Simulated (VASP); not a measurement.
# LaAs in VASP: single point with PBE+D3(BJ)

Aim: the single point of LaAs with PBE+D3(BJ).

Program: VASP 6.6.1. These are calculated values, not measurements. Logs are shortened: lines on timing, memory, paths and dates and some standing lists are left out, and cuts for length are marked.

### 1 The cell of the first run

The cell holds a slab with vacuum, 2 atoms: a = 4.277 Å, b = 4.277 Å, c = 28.000 Å, α = 90.00°, β = 90.00°, γ = 90.00°.

### 2 Single point, PBE+D3(BJ)

Contents of INCAR:

```
SYSTEM = LaAs
  ALGO = Normal
  DIPOL = 0.5 0.5 0.500
  EDIFF = 1E-6
  ENCUT = 400
  GGA = PE
  GGA_COMPAT = .FALSE.
  IDIPOL = 3
  ISIF = 2
  ISMEAR = 0
  IVDW = 12
  LASPH = .TRUE.
  LCHARG = .FALSE.
  LDIPOL = .TRUE.
  LMAXMIX = 6
  LREAL = .FALSE.
  LWAVE = .FALSE.
  NBANDS = 15
  NELM = 200
  NELMDL = -8
  PREC = Accurate
  SIGMA = 0.1
```

Contents of KPOINTS:

```
k-points
0
G
  4 4 1
  0 0 0
```

Contents of POSCAR:

```
LaAs
1.0
    4.2767750000      0.0000000000      0.0000000000
    0.0000000000      4.2767750000      0.0000000000
    0.0000000000      0.0000000000     28.0000000000
La As
1 1
Direct
    0.0000000000      0.0000000000      0.5035714286
    0.5000000000      0.5000000000      0.4964285714
```

Potentials or basis: VASP PAW PBE potentials, release 64 (La, As).

Command:

```sh
$ cat potpaw_PBE.64/La/POTCAR potpaw_PBE.64/As/POTCAR > POTCAR
$ mpirun -np 1 vasp_std > vasp.out
```

OUTCAR:

```text
SYSTEM = LaAs
   EDIFF = 1E-6
   ENCUT = 400
   GGA = PE
   ISIF = 2
   ISMEAR = 0
   IVDW = 12
   LASPH = .TRUE.
   LREAL = .FALSE.
   NELM = 200
   NELMDL = -8
   PREC = Accurate
 IVDW          = 12

 ion  position               nearest neighbor table
   1  0.000  0.000  0.504-   2 3.03   2 3.03   2 3.03   2 3.03
   2  0.500  0.500  0.496-   1 3.03   1 3.03   1 3.03   1 3.03

  LATTYP: Found a simple tetragonal cell.
 ALAT       =     4.2767750000
 C/A-ratio  =     6.5469892618

  Lattice vectors:

 A1 = (   4.2767750000,   0.0000000000,   0.0000000000)
 A2 = (   0.0000000000,   4.2767750000,   0.0000000000)
 A3 = (   0.0000000000,   0.0000000000,  28.0000000000)

Analysis of symmetry for initial positions (statically):
=====================================================================
 Subroutine PRICEL returns:
 Original cell was already a primitive cell.

 Routine SETGRP: Setting up the symmetry group for a
 simple tetragonal supercell.

 Subroutine GETGRP returns: Found  8 space group operations
 (whereof  8 operations were pure point group operations)
 out of a pool of 16 trial point group operations.

The static configuration has the point symmetry C_4v.

Analysis of symmetry for dynamics (positions and initial velocities):
=====================================================================
 Subroutine PRICEL returns:
 Original cell was already a primitive cell.

 Routine SETGRP: Setting up the symmetry group for a
 simple tetragonal supercell.

 Subroutine GETGRP returns: Found  8 space group operations
 (whereof  8 operations were pure point group operations)
 out of a pool of 16 trial point group operations.

The dynamic configuration has the point symmetry C_4v.

 Subroutine INISYM returns: Found  8 space group operations
 (whereof  8 operations are pure point group operations),
 and found     1 'primitive' translations

----------------------------------------------------------------------------------------

                                     Primitive cell

  volume of cell :     512.1425

  direct lattice vectors                    reciprocal lattice vectors
     4.276775000  0.000000000  0.000000000     0.233821045  0.000000000  0.000000000
     0.000000000  4.276775000  0.000000000     0.000000000  0.233821045  0.000000000
     0.000000000  0.000000000 28.000000000     0.000000000  0.000000000  0.035714286

  length of vectors
     4.276775000  4.276775000 28.000000000     0.233821045  0.233821045  0.035714286

  position of ions in fractional coordinates (direct lattice)
     0.000000000  0.000000000  0.503571429
     0.500000000  0.500000000  0.496428571

  ion indices of the primitive-cell ions
   primitive index   ion index
                 1           1
                 2           2

----------------------------------------------------------------------------------------

 KPOINTS: k-points

Automatic generation of k-mesh.
 Grid dimensions read from file:
 generate k-points for:    4    4    1

 Generating k-lattice:

  Cartesian coordinates                     Fractional coordinates (reciprocal lattice)
     0.058455261  0.000000000  0.000000000     0.250000000  0.000000000  0.000000000
     0.000000000  0.058455261  0.000000000     0.000000000  0.250000000  0.000000000
     0.000000000  0.000000000  0.035714286     0.000000000  0.000000000  1.000000000

  Length of vectors
     0.058455261  0.058455261  0.035714286

  Shift w.r.t. Gamma in fractional coordinates (k-lattice)
     0.000000000  0.000000000  0.000000000

 Subroutine IBZKPT returns following result:
 ===========================================

 Found      6 irreducible k-points:

 Following reciprocal coordinates:
            Coordinates               Weight
  0.000000  0.000000  0.000000      1.000000
  0.250000  0.000000  0.000000      4.000000
  0.500000  0.000000  0.000000      2.000000
  0.250000  0.250000  0.000000      4.000000
  0.500000  0.250000  0.000000      4.000000
  0.500000  0.500000  0.000000      1.000000
   k-points           NKPTS =      6   k-points in BZ     NKDIM =      6   number of bands    NBANDS=     15
   number of dos      NEDOS =    301   number of ions     NIONS =      2
   total plane-waves  NPLWV = 150528
   dimension x,y,z NGX =    28 NGY =   28 NGZ =  192
   dimension x,y,z NGXF=    56 NGYF=   56 NGZF=  384
   ions per type =               1   1
   NGX,Y,Z   is equivalent  to a cutoff of  10.88, 10.88, 11.40 a.u.
   NGXF,Y,Z  is equivalent  to a cutoff of  21.77, 21.77, 22.80 a.u.
 SYSTEM =  LaAs
   PREC   = accura    normal or accurate (medium, high low for compatibility)
   ISTART =      0    job   : 0-new  1-cont  2-samecut
   ICHARG =      2    charge: 1-file 2-atom 10-const
   ISPIN  =      1    spin polarized calculation?
   LNONCOLLINEAR =      F non collinear calculations
   LSORBIT =      F    spin-orbit coupling
   LASPH  =      T    aspherical Exc in radial PAW
   ENCUT  =  400.0 eV  29.40 Ry    5.42 a.u.   6.97  6.97 45.66*2*pi/ulx,y,z
   NELM   =    200;   NELMIN=  2; NELMDL= -8     # of ELM steps
   EDIFF  = 0.1E-05   stopping-criterion for ELM
   LREAL  =      F    real-space projection
   EDIFFG = 0.1E-04   stopping-criterion for IOM
   NSW    =      0    number of steps for IOM
   IBRION =     -1    ionic relax: 0-MD 1-quasi-New 2-CG
   NFREE  =      0    steps in history (QN), initial steepest desc. (CG)
   ISIF   =      2    stress and relaxation
   ISYM   =      2    0-nonsym 1-usesym 2-fastsym
   POTIM  = 0.5000    time-step for ionic-motion
   TEBEG  =    0.0;   TEEND  =   0.0 temperature during run
   PSTRESS=    0.0 pullay stress
   NELECT =      16.0000    total number of electrons
   NUPDOWN=      -1.0000    fix difference up-down
   EMIN   =  10.00;   EMAX   =-10.00  energy-range for DOS
   EFERMI =   0.00;   METHOD = LEGACY
   ISMEAR =     0;   SIGMA  =   0.10  broadening in eV -4-tet -1-fermi 0-gaus
   EFERMI_NEDOS =   21; number of points for ismear=-14 and -15
   IALGO  =     38    algorithm
   IMIX   =      4    mixing-type and parameters
     AMIX     =   0.40;   BMIX     =  1.00
     AMIX_MAG =   1.60;   BMIX_MAG =  1.00
  volume/ion in A,a.u.               =     256.07      1728.05
  Fermi-wavevector in a.u.,A,eV,Ry     =   0.515606  0.974354  3.617101  0.265849
  Thomas-Fermi vector in A             =   1.531133
   LORBIT       =      0    0 simple, 1 ext, 2 COOP (PROOUT), +10 PAW based schemes
   GGA     = PE    functional components
   LHFCALC =     F    Hartree Fock is set to
   AEXX    =    0.0000 exact exchange contribution
   IVDW    =    12    specifies the selected vdW correction
   LEPSILON=     F    determine dielectric tensor
   LRPA    =     F    only Hartree local field effects (RPA)
 non-spin polarized calculation
 Gauss-broadening in eV      SIGMA  =   0.10
  energy-cutoff  :      400.00
  volume of cell :      512.14
 maximum number of plane-waves:      9362
 NGX is ok and might be reduce to    28
   NGX = 13   NGY = 13   NGZ = 91

 number of electron      15.9999999 magnetization

 dipolmoment           0.000000      0.000000     -0.078714 electrons x Angstroem

 Free energy of the ion-electron system (eV)
  ---------------------------------------------------
  ext. energy  EPLUGINS =         0.00000000
  ---------------------------------------------------
  free energy    TOTEN  =       -11.07115368 eV

  energy without entropy =      -11.06699818  energy(sigma->0) =      -11.06907593

 E-fermi :  -2.1540     XC(G=0):  -1.6274

 val. band max:       -2.2605790704   @ k =   0.0000   0.0000   0.0000
 cond. band min:      -2.0750281335   @ k =   0.0000   0.0000   0.0000
 fundamental gap:      0.1855509369
 Fermi energy:        -2.1540433451

 k-point     1 :       0.0000    0.0000    0.0000
  band No.  band energies     occupation
      1     -35.1856      2.00000
      2     -19.1382      2.00000
      3     -18.7013      2.00000
      4     -18.7013      2.00000
      5     -11.7156      2.00000
      6      -3.2993      2.00000
      7      -2.2606      1.86810
      8      -2.2606      1.86810
      9      -2.0750      0.26380
     10      -1.4642      0.00000
     11      -0.3904      0.00000
     12      -0.3706      0.00000
     13      -0.2925      0.00000
     14      -0.2925      0.00000
     15      -0.2412      0.00000

 k-point     2 :       0.2500    0.0000    0.0000
  band No.  band energies     occupation
      1     -35.1783      2.00000
      2     -19.1255      2.00000
      3     -18.8842      2.00000
      4     -18.6765      2.00000
      5     -11.2846      2.00000
      6      -3.9557      2.00000
      7      -3.4082      2.00000
      8      -3.2502      2.00000
      9      -1.1266      0.00000
     10      -0.9728      0.00000
     11      -0.4683      0.00000
     12      -0.3451      0.00000
     13      -0.3151      0.00000
     14      -0.3139      0.00000
     15      -0.2821      0.00000

 k-point     3 :       0.5000    0.0000    0.0000
  band No.  band energies     occupation
      1     -35.1709      2.00000
      2     -19.1126      2.00000
      3     -19.0546      2.00000
      4     -18.6514      2.00000
      5     -10.8095      2.00000
      6      -4.9910      2.00000
      7      -3.8990      2.00000
      8      -3.6020      2.00000
      9      -0.5488      0.00000
     10      -0.4859      0.00000
     11      -0.4646      0.00000
     12      -0.3474      0.00000
     13      -0.3199      0.00000
     14      -0.3130      0.00000
     15      -0.2705      0.00000

 k-point     4 :       0.2500    0.2500    0.0000
  band No.  band energies     occupation
      1     -35.1710      2.00000
      2     -19.1138      2.00000
      3     -18.8619      2.00000
      4     -18.8156      2.00000
      5     -11.2091      2.00000
      6      -4.2752      2.00000
      7      -3.3220      2.00000
      8      -3.0348      2.00000
      9      -0.8256      0.00000
     10      -0.7322      0.00000
     11      -0.4806      0.00000
     12      -0.3857      0.00000
     13      -0.3108      0.00000
     14      -0.2975      0.00000
     15      -0.2768      0.00000

 k-point     5 :       0.5000    0.2500    0.0000
  band No.  band energies     occupation
      1     -35.1637      2.00000
      2     -19.1020      2.00000
      3     -18.9924      2.00000
      4     -18.7925      2.00000
      5     -11.1712      2.00000
      6      -4.0878      2.00000
      7      -3.5164      2.00000
      8      -3.0840      2.00000
      9      -0.7629      0.00000
     10      -0.4819      0.00000
     11      -0.4280      0.00000
     12      -0.3986      0.00000
     13      -0.3131      0.00000
     14      -0.2680      0.00000
     15      -0.1578      0.00000

 k-point     6 :       0.5000    0.5000    0.0000
  band No.  band energies     occupation
      1     -35.1565      2.00000
      2     -19.0912      2.00000
      3     -18.9276      2.00000
      4     -18.9276      2.00000
      5     -11.5021      2.00000
      6      -2.9205      2.00000
      7      -2.9205      2.00000
      8      -2.5384      2.00000
      9      -1.1314      0.00000
     10      -1.1314      0.00000
     11      -0.3437      0.00000
     12      -0.3212      0.00000
     13      -0.3212      0.00000
     14      -0.1959      0.00000
     15      -0.1959      0.00000

------------------------ aborting loop because EDIFF is reached ----------------------------------------

 vacuum level on the upper side and lower side of the slab       (xc-potential included)        -0.387         0.375

 Edisp (eV)   -0.29142

 E8    (eV) :    -0.1541

  FORCE on cell =-STRESS in cart. coord.  units (eV):
  Direction    XX          YY          ZZ          XY          YZ          ZX
  --------------------------------------------------------------------------------------
  -------------------------------------------------------------------------------------
  Total      -1.84101    -1.84101    -0.05713     0.00000     0.00000     0.00000
  in kB      -5.75938    -5.75938    -0.17872     0.00000     0.00000     0.00000
  external pressure =       -3.90 kB  Pullay stress =        0.00 kB

 VOLUME and BASIS-vectors are now :
 -----------------------------------------------------------------------------
  energy-cutoff  :      400.00
  volume of cell :      512.14
      direct lattice vectors                 reciprocal lattice vectors
     4.276775000  0.000000000  0.000000000     0.233821045  0.000000000  0.000000000
     0.000000000  4.276775000  0.000000000     0.000000000  0.233821045  0.000000000
     0.000000000  0.000000000 28.000000000     0.000000000  0.000000000  0.035714286

 POSITION                                       TOTAL-FORCE (eV/Angst)
 -----------------------------------------------------------------------------------
      0.00000      0.00000     14.10000         0.000000     -0.000000     -0.232831
      2.13839      2.13839     13.90000        -0.000000      0.000000      0.232831
 -----------------------------------------------------------------------------------
    total drift:                               -0.000000      0.000000      0.000185

  FREE ENERGIE OF THE ION-ELECTRON SYSTEM (eV)
  ---------------------------------------------------
  free  energy   TOTEN  =       -11.3625702183 eV

  energy  without entropy=      -11.3584147216  energy(sigma->0) =      -11.36049247

 vacuum level on the upper side and lower side of the slab         0.745         1.524
```

Run time: 97 s. Hardware: 1 thread of Intel Xeon 8481C, shared host; peak memory 0.42 GiB.

Results:

- Free energy: -11.3626 eV
- Largest force: 0.233 eV/Å
- Band gap on the k mesh: 0.19 eV
- Dispersion energy per atom: -0.146 eV

Forces on the atoms (eV/Å):
```
La   0.000  0.000 -0.233
As   0.000  0.000  0.233
```

Caveat: semilocal functionals underestimate gaps, and a narrow one can read as zero; spin-orbit coupling is left out, which moves the levels of the heavy elements.
